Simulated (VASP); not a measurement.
# NbSeN (Cmme) in VASP: single point with PBEsol

Aim: the single point of NbSeN with PBEsol.

All numbers are computed with VASP 6.6.1; they aren't measurements. Logs are shortened: lines on timing, memory, paths and dates and some standing lists are left out, and cuts for length are marked.

### Step 1. The cell of the first run

Symmetry: Cmme, No. 67, orthorhombic system. Conventional cell: a = 5.116 Å, b = 5.272 Å, c = 6.378 Å, α = 90.00°, β = 90.00°, γ = 90.00°. Nb (site symmetry mm2) has 4 N at 2.14 Å and 5 Se at 2.84 to 2.95 Å within 3.0 Å. Se (site symmetry mm2) has 6 Nb at 2.84 to 3.54 Å and 8 Se at 2.97 to 3.67 Å and 4 N at 3.05 Å within 3.7 Å. Within 2.8 Å of N (site symmetry 222) lie 4 Nb at 2.14 Å and 4 N at 2.56 to 2.64 Å.

### Step 2. Single point, PBEsol

INCAR

```
SYSTEM = NbSeN
PREC = Accurate ; ENCUT = 600
EDIFF = 1E-6 ; ISMEAR = -1
SIGMA = 0.05 ; LREAL = .False.
LASPH = .True. ; NELM = 120
ALGO = Normal ; ISIF = 2
LWAVE = .False. ; LCHARG = .True.
GGA = PS ; LELF = .True.
LVHAR = .True. ; NBANDS = 33
GGA_COMPAT = .False.
```

KPOINTS

```
Automatic mesh
0
Gamma
  5 5 3
  0 0 0
```

POSCAR

```
NbSeN
1.0
    3.6724980000      0.0550874700      0.0000000000
    0.0550874700      3.6724980000      0.0000000000
    0.0000000000      0.0000000000      6.3781640000
Nb Se N
2 2 2
Direct
    0.5000000000      0.0000000000      0.1730290000
    0.0000000000      0.5000000000      0.8269710000
    0.5000000000      0.0000000000      0.6185240000
    0.0000000000      0.5000000000      0.3814760000
    0.5000000000      0.5000000000      0.0000000000
    0.0000000000      0.0000000000      0.0000000000
```

Potentials or basis: VASP PAW PBE potentials, release 64 (Nb_sv, Se, N).

On the command line:

```console
$ cat potpaw_PBE.64/Nb_sv/POTCAR potpaw_PBE.64/Se/POTCAR potpaw_PBE.64/N/POTCAR > POTCAR
$ mpirun -np 1 vasp_std > vasp.out
```

OUTCAR:

```text
SYSTEM = NbSeN
   PREC = Accurate
   ENCUT = 600
   EDIFF = 1E-6
   ISMEAR = -1
   LREAL = .False.
   LASPH = .True.
   NELM = 120
   ISIF = 2
   GGA = PS

 ion  position               nearest neighbor table
   1  0.500  0.000  0.173-   5 2.14   6 2.14   5 2.14   6 2.14   3 2.84   4 2.88   4 2.88
   2  0.000  0.500  0.827-   5 2.14   6 2.14   6 2.14   5 2.14   4 2.84   3 2.88   3 2.88
   3  0.500  0.000  0.619-   1 2.84   2 2.88   2 2.88
   4  0.000  0.500  0.381-   2 2.84   1 2.88   1 2.88
   5  0.500  0.500  0.000-   1 2.14   2 2.14   1 2.14   2 2.14
   6  0.000  0.000  0.000-   1 2.14   2 2.14   2 2.14   1 2.14

  LATTYP: Found a base centered orthorhombic cell.
 ALAT       =     5.1157910322
 B/A-ratio  =     1.0304568528
 C/A-ratio  =     1.2467600729

  Lattice vectors:

 A1 = (  -0.0550874700,  -3.6724980000,   0.0000000000)
 A2 = (   3.6724980000,   0.0550874700,   0.0000000000)
 A3 = (   0.0000000000,   0.0000000000,   6.3781640000)

Analysis of symmetry for initial positions (statically):
=====================================================================
 Subroutine PRICEL returns:
 Original cell was already a primitive cell.

 Routine SETGRP: Setting up the symmetry group for a
 base centered orthorhombic supercell.

 Subroutine GETGRP returns: Found  8 space group operations
 (whereof  4 operations were pure point group operations)
 out of a pool of  8 trial point group operations.

The static configuration has the point symmetry D_2 .
 The point group associated with its full space group is D_2h.

Analysis of symmetry for dynamics (positions and initial velocities):
=====================================================================
 Subroutine PRICEL returns:
 Original cell was already a primitive cell.

 Routine SETGRP: Setting up the symmetry group for a
 base centered orthorhombic supercell.

 Subroutine GETGRP returns: Found  8 space group operations
 (whereof  4 operations were pure point group operations)
 out of a pool of  8 trial point group operations.

The dynamic configuration has the point symmetry D_2 .
 The point group associated with its full space group is D_2h.

 Subroutine INISYM returns: Found  8 space group operations
 (whereof  4 operations are pure point group operations),
 and found     1 'primitive' translations

----------------------------------------------------------------------------------------

                                     Primitive cell

  volume of cell :      86.0045

  direct lattice vectors                    reciprocal lattice vectors
     3.672498000  0.055087470  0.000000000     0.272355506 -0.004085333  0.000000000
     0.055087470  3.672498000  0.000000000    -0.004085333  0.272355506  0.000000000
     0.000000000  0.000000000  6.378164000     0.000000000  0.000000000  0.156784931

  length of vectors
     3.672911133  3.672911133  6.378164000     0.272386144  0.272386144  0.156784931

  position of ions in fractional coordinates (direct lattice)
     0.500000000  0.000000000  0.173029000
     0.000000000  0.500000000  0.826971000
     0.500000000  0.000000000  0.618524000
     0.000000000  0.500000000  0.381476000
     0.500000000  0.500000000  0.000000000
     0.000000000  0.000000000  0.000000000

  ion indices of the primitive-cell ions
   primitive index   ion index
                 1           1
                 2           2
                 3           3
                 4           4
                 5           5
                 6           6

----------------------------------------------------------------------------------------

 KPOINTS: Automatic mesh

Automatic generation of k-mesh.
 Grid dimensions read from file:
 generate k-points for:    5    5    3

 Generating k-lattice:

  Cartesian coordinates                     Fractional coordinates (reciprocal lattice)
     0.054471101 -0.000817067  0.000000000     0.200000000  0.000000000  0.000000000
    -0.000817067  0.054471101  0.000000000     0.000000000  0.200000000  0.000000000
     0.000000000  0.000000000  0.052261644     0.000000000  0.000000000  0.333333333

  Length of vectors
     0.054477229  0.054477229  0.052261644

  Shift w.r.t. Gamma in fractional coordinates (k-lattice)
     0.000000000  0.000000000  0.000000000

 Subroutine IBZKPT returns following result:
 ===========================================

 Found     18 irreducible k-points:

 Following reciprocal coordinates:
            Coordinates               Weight
  0.000000  0.000000  0.000000      1.000000
  0.200000  0.000000  0.000000      4.000000
  0.400000  0.000000  0.000000      4.000000
  0.200000  0.200000  0.000000      2.000000
  0.400000  0.200000  0.000000      4.000000
 -0.400000  0.200000  0.000000      4.000000
[... 10 lines left out ...]
  0.400000  0.400000  0.333333      4.000000
 -0.400000  0.400000  0.333333      4.000000
   k-points           NKPTS =     18   k-points in BZ     NKDIM =     18   number of bands    NBANDS=     33
   number of dos      NEDOS =    301   number of ions     NIONS =      6
   total plane-waves  NPLWV =  48600
   dimension x,y,z NGX =    30 NGY =   30 NGZ =   54
   dimension x,y,z NGXF=    60 NGYF=   60 NGZF=  108
   ions per type =               2   2   2
   NGX,Y,Z   is equivalent  to a cutoff of  13.58, 13.58, 14.08 a.u.
   NGXF,Y,Z  is equivalent  to a cutoff of  27.16, 27.16, 28.15 a.u.
 SYSTEM =  NbSeN
   PREC   = accura    normal or accurate (medium, high low for compatibility)
   ISTART =      0    job   : 0-new  1-cont  2-samecut
   ICHARG =      2    charge: 1-file 2-atom 10-const
   ISPIN  =      1    spin polarized calculation?
   LNONCOLLINEAR =      F non collinear calculations
   LSORBIT =      F    spin-orbit coupling
   LASPH  =      T    aspherical Exc in radial PAW
   ENCUT  =  600.0 eV  44.10 Ry    6.64 a.u.   7.34  7.34 12.74*2*pi/ulx,y,z
   NELM   =    120;   NELMIN=  2; NELMDL= -5     # of ELM steps
   EDIFF  = 0.1E-05   stopping-criterion for ELM
   LREAL  =      F    real-space projection
   EDIFFG = 0.1E-04   stopping-criterion for IOM
   NSW    =      0    number of steps for IOM
   IBRION =     -1    ionic relax: 0-MD 1-quasi-New 2-CG
   NFREE  =      0    steps in history (QN), initial steepest desc. (CG)
   ISIF   =      2    stress and relaxation
   ISYM   =      2    0-nonsym 1-usesym 2-fastsym
   POTIM  = 0.5000    time-step for ionic-motion
   TEBEG  =    0.0;   TEEND  =   0.0 temperature during run
   PSTRESS=    0.0 pullay stress
   NELECT =      48.0000    total number of electrons
   NUPDOWN=      -1.0000    fix difference up-down
   EMIN   =  10.00;   EMAX   =-10.00  energy-range for DOS
   EFERMI =   0.00;   METHOD = LEGACY
   ISMEAR =    -1;   SIGMA  =   0.05  broadening in eV -4-tet -1-fermi 0-gaus
   EFERMI_NEDOS =   21; number of points for ismear=-14 and -15
   IALGO  =     38    algorithm
   IMIX   =      4    mixing-type and parameters
     AMIX     =   0.40;   BMIX     =  1.00
     AMIX_MAG =   1.60;   BMIX_MAG =  1.00
  volume/ion in A,a.u.               =      14.33        96.73
  Fermi-wavevector in a.u.,A,eV,Ry     =   1.347871  2.547106 24.718456  1.816755
  Thomas-Fermi vector in A             =   2.475586
   LORBIT       =      0    0 simple, 1 ext, 2 COOP (PROOUT), +10 PAW based schemes
   GGA     = PS    functional components
   LHFCALC =     F    Hartree Fock is set to
   AEXX    =    0.0000 exact exchange contribution
   IVDW    =     0    specifies the selected vdW correction
   LEPSILON=     F    determine dielectric tensor
   LRPA    =     F    only Hartree local field effects (RPA)
 non-spin polarized calculation
  energy-cutoff  :      600.00
  volume of cell :       86.00
 maximum number of plane-waves:      2901
 NGX is ok and might be reduce to    30

 number of electron      47.9999999 magnetization

 Free energy of the ion-electron system (eV)
  ---------------------------------------------------
  ext. energy  EPLUGINS =         0.00000000
  ---------------------------------------------------
  free energy    TOTEN  =       -51.48774198 eV

  energy without entropy =      -51.48194906  energy(sigma->0) =      -51.48484552

 E-fermi :   8.9297     XC(G=0): -11.9883

 val. band max:        8.8770894363   @ k =   0.2000   0.2000   0.0000
 cond. band min:       9.1103630995   @ k =   0.2000   0.0000   0.3333
 fundamental gap:      0.2332736632
 Fermi energy:         8.9297436693

 k-point     1 :       0.0000    0.0000    0.0000
  band No.  band energies     occupation
      1     -47.0954      2.00000
      2     -47.0643      2.00000
      3     -23.2973      2.00000
      4     -23.1620      2.00000
      5     -23.1425      2.00000
      6     -23.0762      2.00000
[... 25 lines left out ...]
     32      13.9267      0.00000
     33      14.2328      0.00000

 k-point     2 :       0.2000    0.0000    0.0000
  band No.  band energies     occupation
      1     -47.0905      2.00000
      2     -47.0653      2.00000
      3     -23.2955      2.00000
      4     -23.2122      2.00000
      5     -23.1379      2.00000
      6     -23.0776      2.00000
[... 25 lines left out ...]
     32      13.5118      0.00000
     33      13.8307      0.00000

 k-point     3 :       0.4000    0.0000    0.0000
  band No.  band energies     occupation
      1     -47.0796      2.00000
      2     -47.0700      2.00000
      3     -23.3080      2.00000
      4     -23.2917      2.00000
      5     -23.1075      2.00000
      6     -23.1007      2.00000
[... 25 lines left out ...]
     32      12.7811      0.00000
     33      13.3605      0.00000

 k-point     4 :       0.2000    0.2000    0.0000
  band No.  band energies     occupation
      1     -47.0867      2.00000
      2     -47.0653      2.00000
      3     -23.2916      2.00000
      4     -23.2177      2.00000
      5     -23.1735      2.00000
      6     -23.1020      2.00000
[... 25 lines left out ...]
     32      12.6520      0.00000
     33      13.6349      0.00000

 k-point     5 :       0.4000    0.2000    0.0000
  band No.  band energies     occupation
      1     -47.0776      2.00000
      2     -47.0681      2.00000
      3     -23.3016      2.00000
      4     -23.2871      2.00000
      5     -23.1481      2.00000
      6     -23.1323      2.00000
[... 388 lines left out ...]
 k-point    16 :      -0.2000    0.2000    0.3333
  band No.  band energies     occupation
      1     -47.0856      2.00000
      2     -47.0664      2.00000
      3     -23.2937      2.00000
      4     -23.2032      2.00000
      5     -23.1960      2.00000
      6     -23.0918      2.00000
[... 25 lines left out ...]
     32      12.5791      0.00000
     33      13.5428      0.00000

 k-point    17 :       0.4000    0.4000    0.3333
  band No.  band energies     occupation
      1     -47.0726      2.00000
      2     -47.0670      2.00000
      3     -23.3104      2.00000
      4     -23.3054      2.00000
      5     -23.1652      2.00000
      6     -23.1552      2.00000
[... 25 lines left out ...]
     32      12.3740      0.00000
     33      13.4267      0.00000

 k-point    18 :      -0.4000    0.4000    0.3333
  band No.  band energies     occupation
      1     -47.0699      2.00000
      2     -47.0697      2.00000
      3     -23.3149      2.00000
      4     -23.3007      2.00000
      5     -23.1798      2.00000
      6     -23.1399      2.00000
[... 25 lines left out ...]
     32      12.5770      0.00000
     33      13.5842      0.00000

------------------------ aborting loop because EDIFF is reached ----------------------------------------

  FORCE on cell =-STRESS in cart. coord.  units (eV):
  Direction    XX          YY          ZZ          XY          YZ          ZX
  --------------------------------------------------------------------------------------
  -------------------------------------------------------------------------------------
  Total       -4.9807818     -4.9807818     -4.9197137     -1.2328113      0.0000000      0.0000000
  in kB      -92.7869731    -92.7869731    -91.6493361    -22.9660392      0.0000000      0.0000000
  external PRESSURE =     -92.4077608 kB  Pullay stress =       0.0000000 kB

 VOLUME and BASIS-vectors are now :
 -----------------------------------------------------------------------------
  energy-cutoff  :      600.00
  volume of cell :       86.00
      direct lattice vectors                 reciprocal lattice vectors
     3.672498000  0.055087470  0.000000000     0.272355506 -0.004085333  0.000000000
     0.055087470  3.672498000  0.000000000    -0.004085333  0.272355506  0.000000000
     0.000000000  0.000000000  6.378164000     0.000000000  0.000000000  0.156784931

 POSITION                                       TOTAL-FORCE (eV/Angst)
 -----------------------------------------------------------------------------------
      1.83625      0.02754      1.10361         0.000000      0.000000     -0.676447
      0.02754      1.83625      5.27456        -0.000000      0.000000      0.676447
      1.83625      0.02754      3.94505        -0.000000      0.000000      0.061560
      0.02754      1.83625      2.43312         0.000000      0.000000     -0.061560
      1.86379      1.86379      0.00000        -0.000000      0.000000      0.000000
      0.00000      0.00000      0.00000         0.000000      0.000000      0.000000
 -----------------------------------------------------------------------------------
    total drift:                                0.000000      0.000000      0.000000

  FREE ENERGIE OF THE ION-ELECTRON SYSTEM (eV)
  ---------------------------------------------------
  free  energy   TOTEN  =       -51.4877419841 eV

  energy  without entropy=      -51.4819490599  energy(sigma->0) =      -51.48484552
```

It took 96 s on 1 thread of Intel Xeon (Emerald Rapids), shared host; peak memory 0.24 GiB.

Results:

```yaml
Free_energy: -51.4877 eV
Pressure: -9.2 GPa
Largest_force: 0.676 eV/Å
Band_gap_on_the_k_mesh: zero (bands 24 and 25 overlap by 0.50 eV)
```

Forces in eV/Å, atoms in the order of the input:
```
Nb   0.000  0.000 -0.676
Nb   0.000  0.000  0.676
Se   0.000  0.000  0.062
Se   0.000  0.000 -0.062
N    0.000  0.000  0.000
N    0.000  0.000  0.000
```

Levels at points of the mesh, in eV from the Fermi level:
```csv
k point,band 22,band 23,band 24,band 25,band 26,band 27
"(0.00, 0.00, 0.00)",-2.34,-0.28,0.43,0.61,0.81,1.12
```

Caveat: the cell stands under tension; the PAW data sets were made with another functional, which shifts forces and pressure a little.

The gap in the log of VASP goes by the Fermi energy; the results here count the filled bands.